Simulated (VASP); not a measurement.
Input of a VASP 6.6.1 run:

INCAR

```
PREC = Accurate
ENCUT = 600
EDIFF = 1E-6
ISMEAR = -1
SIGMA = 0.0476
LREAL = False
LASPH = True
NELM = 120
ALGO = Normal
ISIF = 2
LWAVE = False
LCHARG = False
GGA = PE
IVDW = 12
NBANDS = 30
GGA_COMPAT = False
```

File KPOINTS:

```
Automatic mesh
0
Gamma
  5 5 2
```

Contents of POSCAR:

```
IClF
1.0
    4.0737190000      0.0000000000      0.0000000000
    0.0000000000      3.6330450000      0.0000000000
    0.0000000000      0.0000000000      8.7018030000
I F Cl
2 2 2
Direct
    0.0000000000      0.5000000000      0.1130000000
    0.5000000000      0.0000000000      0.8870000000
    0.0000000000      0.0000000000      0.9800000000
    0.5000000000      0.5000000000      0.0200000000
    0.0000000000      0.0000000000      0.3360000000
    0.5000000000      0.5000000000      0.6640000000
```

Potentials or basis: VASP PAW PBE potentials, release 64 (I, F, Cl).

Launch:

```sh
$ cat potpaw_PBE.64/I/POTCAR potpaw_PBE.64/F/POTCAR potpaw_PBE.64/Cl/POTCAR > POTCAR
$ mpirun -np 1 vasp_std > vasp.out
```

**Question.** What does it give for the dispersion energy per atom?

**Answer.** -0.216 eV.

**Question.** Estimate the band gap on the k mesh.

**Answer.** Zero (bands 21 and 22 overlap by 0.61 eV).

Forces in eV/Å, atoms in the order of the input:
```
I    0.000  0.000  6.709
I    0.000  0.000 -6.709
F    0.000  0.000  1.013
F    0.000  0.000 -1.013
Cl   0.000  0.000  0.857
Cl   0.000  0.000 -0.857
```

Caveat: the k points lie up to 0.36 Å⁻¹ apart, too coarse for converged energies and pressures of a metal; three body term missing; spin-orbit coupling is left out, which moves the levels of the heavy elements; forces of over 1 eV/Å act on the atoms, so gaps and moduli don't describe the material at rest.

Timing: the PBE+D3(BJ) single point behind this (6 atoms in its input) took 77 s of wall time on one MPI rank of Intel Xeon 8481C. The host was shared with other jobs, which can slow a run.
